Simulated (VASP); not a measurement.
Runs of VASP 6.6.1 on HfGa2Te3. The structure is that of space group I4/mmm (No. 139), or close to it. The cells are those of the table. The cell was generated, and may not be a known phase.

```tsv
task	cell	k mesh	cutoff (eV)	gap on the mesh (eV)	pressure (GPa)
relaxation of cell and atoms	relaxed from a = 6.785 Å, angles 129.6, 129.6, 74.0°, 6 atoms	4 × 4 × 4	600	none	0.0
single point	a = 6.785 Å, angles 129.6, 129.6, 74.0°, 6 atoms	4 × 4 × 4	520	none	3.8
single point	a = 7.454 Å, angles 133.7, 133.7, 67.6°, 6 atoms	10 × 10 × 10	520	none	(a)
single point	a = 7.439 Å, angles 133.9, 133.9, 67.3°, 6 atoms	4 × 4 × 4	520	none	0.2
```

Alike in all rows: level PBE; potentials or basis VASP PAW PBE potentials, release 64 (Hf_pv, Ga_d, Te); no spin polarisation; smearing gaussian 0.1 eV.

Q: Estimate the missing entries.

A: (a) -0.1.

Caveats: spin-orbit coupling is left out, which moves the levels of the heavy elements; the stress differs along the axes, from 2 to 8 GPa (at least some runs).

A k mesh can miss the band edges, and the runs leave out spin-orbit coupling on Ga, Hf, Te.

A gap of «none» marks levels without a gap at the run's occupations.

Wall times with 6 atoms in the input: PBE single point (3 runs), 50 s to 8.8 min each; PBE cell relaxation, 5 min. They ran on one MPI rank of Intel Xeon 6975P-C (Granite Rapids). Launch command: `mpirun -np 1 vasp_std > vasp.out`. The times give a sense of scale, and aren't a controlled comparison. The hosts were shared with other jobs.
